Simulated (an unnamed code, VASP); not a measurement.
# LiBr: VASP beside the unnamed code

The input INCAR:

```
SYSTEM = LiBr
ALGO = Normal
EDIFF = 1E-6
ENCUT = 750
GGA = PE
GGA_COMPAT = .FALSE.
ISIF = 2
ISMEAR = -1
LASPH = .TRUE.
LCHARG = .FALSE.
LREAL = .FALSE.
LWAVE = .FALSE.
NBANDS = 12
NELM = 120
PREC = Accurate
SIGMA = 0.05
```

Contents of KPOINTS:

```
k-points
0
G
  8 8 8
  0 0 0
```

Contents of POSCAR:

```
LiBr
1.0
    0.0000000000      2.7134744969      2.7134744969
    2.7134744969      0.0000000000      2.7134744969
    2.7134744969      2.7134744969      0.0000000000
Br Li
1 1
Direct
    0.5000000000      0.5000000000      0.5000000000
    0.0000000000      0.0000000000      0.0000000000
```

File input.yaml:

```yaml
crystal:
  lattice:
    - [0.0, 2.7134744969, 2.7134744969]
    - [2.7134744969, 0.0, 2.7134744969]
    - [2.7134744969, 2.7134744969, 0.0]
  atoms:
    - { symbol: Br, position: [0.5, 0.5, 0.5] }
    - { symbol: Li, position: [0.0, 0.0, 0.0] }
kpoints:
  mp_grid: { grid: [8, 8, 8] }
scf:
  occupations: { method: fermi_dirac, width: 0.05 }
hamiltonian:
  xc: pbe
  pseudopotentials: { kind: all_electron, lapw: { basis_error: 0.0005 } }
output:
  forces: true
  stress: true
  eigenvalues: true
```

Change from the starting cell: volume scaled by 0.96.

Alike in both runs: task single point; functional PBE; k mesh 8 × 8 × 8; occupations fermi-dirac, width 0.05 eV; no spin polarisation.

|  | VASP | unnamed code |
| --- | --- | --- |
| version | VASP 6.6.1 | unnamed code |
| potentials or method | VASP PAW PBE potentials, release 64 (Br, Li_sv), cutoff 750 eV | all-electron LAPW, scalar-relativistic |

The unnamed code gave:

* gap on the k mesh at the Fermi level (eV): 5.12
* least direct gap on the mesh (eV): 5.12
* pressure (GPa): 1.3

Problem. What did VASP give for the same quantities?

Solution. gap on the k mesh at the Fermi level (eV): 5.13; least direct gap on the mesh (eV): 5.13; pressure (GPa): 1.3.

The unnamed code ran all-electron here, and VASP with PAW potentials.

Run times:

- unnamed code: 3.2 s of wall time on 1 thread of an Intel Xeon Platinum 8375C (Ice Lake), started by `dft run input.yaml --threads 1 --pin off --max-ram 2560MiB --backend cpu --events-out ev --progress --plain --runs-dir out`.

Each time is that of a single run on a host shared with other jobs, which can slow it. A run may also have computed things that aren't shown. The unnamed code was a development build. These times show the scale of the cost.
